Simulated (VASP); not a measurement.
## Fe3Ge: single point with PBEsol

Crystal: Fe3Ge.

```
CELL_PARAMETERS angstrom
3.28084 0.00000 0.00000
0.00000 3.28084 0.00000
0.00000 0.00000 3.28084
ATOMIC_POSITIONS crystal
Fe 0.00000 0.50000 0.50000
Fe 0.50000 0.50000 0.00000
Fe 0.50000 0.00000 0.50000
Ge 0.00000 0.00000 0.00000
```

| Quantity | Value |
| --- | --- |
| Program | VASP 6.6.1 |
| Task | single point |
| Functional | PBEsol |
| Potentials or basis | VASP PAW PBE potentials, release 64 (Fe, Ge_d) |
| Cutoff | 600 eV |
| k mesh | 9 × 9 × 9 |
| Occupations | fermi-dirac, width 0.03 eV |
| Spin | collinear spin, ferromagnetic start |
| Starting moments | [0.75, 0.75, 0.75, 0.0] μB |
| Dipole correction | no |
| Further INCAR settings | ALGO = Normal; EDIFF = 1e-06; NBANDS = 31 |

```yaml
Pressure: 93.3 GPa
Net_moment: 3.76 μB per cell
Site_moments: Fe +1.24; Ge -0.02 μB
Valence_electrons_inside_the_program's_atomic_spheres: Fe 8.12; Ge 13.10
```

Levels at points of the mesh, in eV from the Fermi level:
Spin up:
```csv
k point,band 17,band 18,band 19,band 20,band 21,band 22,band 23,band 24,band 25,band 26
"(0.00, 0.00, 0.00)",-0.99,-0.99,-0.42,-0.42,0.63,1.12,1.12,1.12,7.14,9.78
```
Spin down:
```tsv
k point	band 15	band 16	band 17	band 18	band 19	band 20
(0.00, 0.00, 0.00)	-0.81	-0.31	-0.31	-0.31	1.30	1.30
```

Wall time 76 s on 1 thread of Intel Xeon 8481C, on a shared host, peak memory 0.22 GiB.

Caveat: the cell stands under pressure; the PAW data sets were made with another functional, which shifts forces and pressure a little.
